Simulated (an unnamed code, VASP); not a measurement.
## C: VASP beside the unnamed code

```xyz
2
Lattice="2.4562 0.0000 0.0000 -1.2281 2.1271 0.0000 0.0000 0.0000 8.5238" Properties=species:S:1:pos:R:3 pbc="T T T"
C     0.0000    1.4181    0.0000
C     1.2281    0.7090    0.0000
```

Alike in both runs: task relaxation of cell and atoms; functional PBE; k mesh 21 × 21 × 6; occupations gaussian, width 0.1 eV; no spin polarisation.

|  | VASP | unnamed code |
| --- | --- | --- |
| version | VASP 6.6.1 | unnamed code |
| potentials or method | VASP PAW PBE potentials, release 64 (C_h) | scalar-relativistic, plane waves, PAW |
| plane-wave cutoff (eV) | 1300 | 420 |
| valence electrons in the cell | 8 | 8 |

VASP gave:

| Quantity | Value |
| --- | --- |
| gap on the k mesh at the Fermi level, each at its own relaxed structure (eV) | none |
| relaxed volume (Å³/atom) | 11.89 |
| relaxed length of the cell vector where the two differ most in proportion (Å) | 4.515 |

**Question.** What did the unnamed code give for the same quantities?

**Answer.** gap on the k mesh at the Fermi level, each at its own relaxed structure (eV): none; relaxed volume (Å³/atom): 22.45; relaxed length of the cell vector where the two differ most in proportion (Å): 8.522.

A gap of «none» marks a metal or a gap that the smearing closes. One of these differences is far larger than is usual between the two programs; its cause wasn't traced. The unnamed code's warnings: xc potential rough in thin density.

Noted on VASP's run: the volume moved by over 15 %.

Cost of the runs:

- unnamed code: 4.6 s of wall time on 4 threads of an Arm Neoverse V2, started by `dft run input.yaml --threads 4 --pin off --max-ram 12288MiB --backend cpu --events-out ev --progress --plain --runs-dir out`.

Each run was timed once on a host shared with other jobs, which can slow it. The unnamed code's time covers its whole relaxation, of 4 steps. The unnamed code was a development build.
